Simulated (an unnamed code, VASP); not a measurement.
## CoO in VASP and in the unnamed code

Contents of INCAR:

```
PREC     = Accurate       # precision mode
ENCUT    = 520            # plane-wave cutoff, eV
EDIFF    = 1E-6           # SCF threshold, eV
ISMEAR   = -1             # smearing method
SIGMA    = 0.05           # smearing width, eV
LREAL    = F              # projectors in reciprocal space
LASPH    = T              # aspherical terms in the spheres
NELM     = 150            # most SCF steps
ALGO     = Fast           # electronic algorithm
ISIF     = 2              # what is computed and relaxed
LWAVE    = F              # write WAVECAR
LCHARG   = F              # write CHGCAR
ISPIN    = 2              # spin polarisation
MAGMOM   = 2 -2 0 0       # initial moments
LORBIT   = 11             # projections on sites
LMAXMIX  = 4              # l up to which the mixer works
GGA      = PS             # functional
NBANDS   = 27             # bands
```

Contents of KPOINTS:

```
Automatic mesh
0
Gamma
  10 10 5
```

File POSCAR:

```
CoO
1.0
    3.1976457435      0.0000000000      0.0000000000
   -1.5988228718      2.7692424462      0.0000000000
    0.0000000000      0.0000000000      5.2287097100
Co O
2 2
Direct
    0.3333333333      0.6666666667      0.5033624100
    0.0000000000      0.0000000000      0.0034741400
    0.3333333333      0.6666666667      0.8715556000
    0.0000000000      0.0000000000      0.3716088500
```

input.yaml

```yaml
crystal:
  lattice:
    - [3.1976457435, 0.0, 0.0]
    - [-1.5988228718, 2.7692424462, 0.0]
    - [0.0, 0.0, 5.22870971]
  atoms:
    - { symbol: Co, position: [0.3333333333, 0.6666666667, 0.50336241], spin: 2.0 }
    - { symbol: Co, position: [0.0, 0.0, 0.00347414], spin: -2.0 }
    - { symbol: O, position: [0.3333333333, 0.6666666667, 0.8715556] }
    - { symbol: O, position: [0.0, 0.0, 0.37160885] }
hamiltonian:
  xc: pbesol
  pseudopotentials: { kind: paw }
magnetization:
  spin_polarized: true
kpoints:
  mp_grid: { grid: [10, 10, 5] }
scf:
  occupations: { method: fermi_dirac, width: 0.05 }
output:
  forces: true
  stress: true
  eigenvalues: true
```

Alike in both runs: task single point; functional PBEsol; k mesh 10 × 10 × 5; occupations fermi-dirac, width 0.05 eV; collinear spin.

|  | VASP | unnamed code |
| --- | --- | --- |
| version | VASP 6.6.1 | unnamed code |
| potentials or method | VASP PAW PBE potentials, release 64 (Co, O) | unnamed-code PAW |
| plane-wave cutoff (eV) | 520 | 420 |
| valence electrons in the cell | 30 | 46 |

VASP gave:

```
gap on the k mesh at the Fermi level (eV)                     : none
pressure (GPa)                                                : -10.0
traceless stress, the component that is largest in VASP (GPa) : 1.26
rms of the force components (eV/Å)                            : 0.054
net moment per atom (μB)                                      : 0.00
size of the moment on the site where the two differ most (μB) : 2.23
```

Q: Which values does the unnamed code return?

A: gap on the k mesh at the Fermi level (eV): none; pressure (GPa): -9.9; traceless stress, the component that is largest in VASP (GPa): 1.31; rms of the force components (eV/Å): 0.057; net moment per atom (μB): 0.00; size of the moment on the site where the two differ most (μB): 2.09.

VASP's potentials were made for PBE, not for PBEsol. Site moments also hang on the region over which each program counts them. Atom by atom the forces differ by 0.003 eV/Å (rms over components). A gap of «none» marks a metal or a gap that the smearing closes. VASP's potentials hold 30 valence electrons a cell and the unnamed code's 46, so a difference there can come from the potentials and not from the codes.

Time and hardware:

- unnamed code: 39 s of wall time on 2 threads of an Intel Xeon at 2.5 GHz (Skylake/Cascade Lake), started by `dft run input.yaml --threads 2 --pin off --max-ram 5632MiB --backend cpu --events-out ev --progress --plain --runs-dir out`.

Each run was timed once on a shared host, so it is rough. A time includes anything else that the run computed. The unnamed code was a development build. These times show the scale of the cost.
